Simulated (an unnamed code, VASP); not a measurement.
## WS2 in VASP and in the unnamed code

Contents of INCAR:

```
PREC = Accurate
ENCUT = 520
EDIFF = 1E-6
ISMEAR = 0
SIGMA = 0.05
LREAL = F
LASPH = T
NELM = 60
ALGO = Normal
ISIF = 2
LWAVE = F
LCHARG = F
GGA = PS
IVDW = 12
NBANDS = 20
```

File KPOINTS:

```
regular mesh
0
Gamma
  12 12 12
```

The input POSCAR:

```
WS2
1.0
    1.5602910595      0.9008344632      6.6839666667
   -1.5602910595      0.9008344632      6.6839666667
    0.0000000000     -1.8016689264      6.6839666667
W S
1 2
Direct
    0.9993605138      0.9993605138      0.9993605138
    0.7554704513      0.7554704513      0.7554704513
    0.5764690349      0.5764690349      0.5764690349
```

Input for the unnamed code:

```yaml
crystal:
  lattice:
    - [1.5602910595, 0.9008344632, 6.6839666667]
    - [-1.5602910595, 0.9008344632, 6.6839666667]
    - [0.0, -1.8016689264, 6.6839666667]
  atoms:
    - { symbol: W, position: [0.9993605138, 0.9993605138, 0.9993605138] }
    - { symbol: S, position: [0.7554704513, 0.7554704513, 0.7554704513] }
    - { symbol: S, position: [0.5764690349, 0.5764690349, 0.5764690349] }
basis:
  ecutwfc: 420
kpoints:
  mp_grid: { grid: [12, 12, 12] }
hamiltonian:
  xc: pbesol
  pseudopotentials: { kind: paw, paw: { folder: soft_1 } }
  dispersion: d3bj
scf:
  occupations: { method: gaussian, width: 0.05 }
output:
  forces: true
  stress: true
  eigenvalues: true
```

Alike in both runs: task single point; functional PBEsol; dispersion D3(BJ); k mesh 12 × 12 × 12; occupations gaussian, width 0.05 eV; no spin polarisation.

|  | VASP | unnamed code |
| --- | --- | --- |
| version | VASP 6.6.1 | unnamed code |
| potentials or method | VASP PAW PBE potentials, release 64 (W_sv, S) | scalar-relativistic, plane waves, PAW |
| plane-wave cutoff (eV) | 520 | 420 |
| valence electrons in the cell | 26 | 26 |

```tsv
	VASP	unnamed code	unnamed code less VASP
gap on the k mesh at the Fermi level (eV)	0.84	0.84	-0.003
least direct gap on the mesh (eV)	1.53	1.53	-0.004
pressure (GPa)	-19.6	-19.7	-0.06
traceless stress, the component that is largest in VASP (GPa)	-17.48	-17.48	-0.002
rms of the force components (eV/Å)	1.550	1.555	+0.0051
```

VASP's potentials were made for PBE, not for PBEsol, and the unnamed code warns of the same on its side. Atom by atom the forces differ by 0.005 eV/Å (rms over components).

Spin-orbit coupling is off throughout.

Cost of the runs:

|  | VASP | unnamed code |
| --- | --- | --- |
| wall time | not given | 38 s |
| run on | 1 core | 1 thread |
| processor | Intel Xeon Platinum 8259CL (Skylake/Cascade Lake) | Arm Neoverse N1 |
| launch command | `mpirun -np 1 vasp_std > vasp.out` | `dft run input.yaml --threads 1 --pin off --max-ram 2048MiB --backend cpu --events-out ev --progress --plain --runs-dir out` |

Each run was timed once on a shared host, so it is rough. A time includes anything else that the run computed. The unnamed code was a development build.
